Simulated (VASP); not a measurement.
Here is a VASP 6.6.1 calculation.

INCAR

```
PREC = Accurate
ENCUT = 520
EDIFF = 1E-6
ISMEAR = 0
SIGMA = 0.04
LREAL = False
LASPH = True
NELM = 120
ALGO = Normal
ISIF = 2
LWAVE = False
LCHARG = False
LDIPOL = True
IDIPOL = 3
DIPOL = 0.5 0.5 0.625
GGA = PS
NBANDS = 28
GGA_COMPAT = False
NELMDL = -8
```

Contents of KPOINTS:

```
regular mesh
0
Gamma
  12 12 1
```

POSCAR

```
Zr2CO2
1.0
    3.2407488453      0.0000000000      0.0000000000
   -1.6203744226      2.8065708274      0.0000000000
    0.0000000000      0.0000000000     26.4000000000
O Zr C
2 2 1
Direct
    0.0000000000      0.0000000000      0.5364146121
    0.3333333333      0.6666666667      0.7125940977
    0.3333333333      0.6666666667      0.5717094276
    0.0000000000      0.0000000000      0.6772834928
    0.6666666667      0.3333333333      0.6245049429
```

Potentials or basis: VASP PAW PBE potentials, release 64 (O, Zr_sv, C).

Run with:

```sh
$ cat potpaw_PBE.64/O/POTCAR potpaw_PBE.64/Zr_sv/POTCAR potpaw_PBE.64/C/POTCAR > POTCAR
$ mpirun -np 1 vasp_std > vasp.out
```

Estimate the largest force.

0.043 eV/Å.

What does it give for the band gap on the k mesh?

0.83 eV (least direct gap 1.81 eV).

Forces in eV/Å, atoms in the order of the input:
```
O    0.000  0.000 -0.043
O    0.000  0.000  0.037
Zr   0.000  0.000  0.020
Zr   0.000  0.000 -0.010
C    0.000  0.000 -0.004
```

Caveat: the PAW data sets were made with another functional, which shifts forces and pressure a little.

The PBEsol single point behind this (5 atoms in its input) took 5.7 min of wall time on one MPI rank of Intel Xeon 8259CL. The host was shared with other jobs, which can slow a run.
